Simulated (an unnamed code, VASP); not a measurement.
**One calculation of Ti3SbP, two programs**

```xyz
5
Lattice="4.3622 0.0000 0.0000 0.0000 4.3622 0.0000 0.0000 0.0000 4.3622" Properties=species:S:1:pos:R:3 pbc="T T T"
Ti    0.0000    2.1811    2.1811
Ti    2.1811    0.0000    2.1811
Ti    2.1811    2.1811    0.0000
Sb    0.0000    0.0000    0.0000
P     2.1811    2.1811    2.1811
```

Change from the starting cell: species swapped into the GdBPd3 type (Pm-3m, No. 221).

Alike in both runs: task relaxation of cell and atoms; functional PBE; k mesh 4 × 4 × 4; occupations gaussian, width 0.1 eV; no spin polarisation.

|  | VASP | unnamed code |
| --- | --- | --- |
| version | VASP 6.6.1 | unnamed code |
| potentials or method | VASP PAW PBE potentials, release 64 (Ti_sv, Sb, P), cutoff 600 eV | scalar-relativistic, plane waves, PAW |
| valence electrons in the cell | 46 | 56 |

|  | VASP | unnamed code | unnamed code less VASP |
| --- | --- | --- | --- |
| gap on the k mesh at the Fermi level, each at its own relaxed structure (eV) | none | none | - |
| relaxed volume (Å³/atom) | 19.22 | 19.11 | -0.103 |
| relaxed length of the cell vector where the two differ most in proportion (Å) | 4.580 | 4.572 | -0.0082 |

A gap of «none» marks a metal or a gap that the smearing closes. VASP's potentials hold 46 valence electrons a cell and the unnamed code's 56, so a difference there can come from the potentials and not from the codes.

The k mesh is coarse, so the values compare programs but aren't converged. Neither program's run includes spin-orbit coupling. Noted on VASP's run: the volume moved by over 15 %.

How long it took:

- unnamed code: 5.5 s of wall time on 1 thread of an Intel Xeon 6975P-C (Granite Rapids), started by `dft run input.yaml --threads 1 --pin off --max-ram 2048MiB --backend cpu --events-out ev --progress --plain --runs-dir out`.

Each run was timed once on a host shared with other jobs, which can slow it. The unnamed code's time covers its whole relaxation, of 4 steps. The unnamed code was a development build.
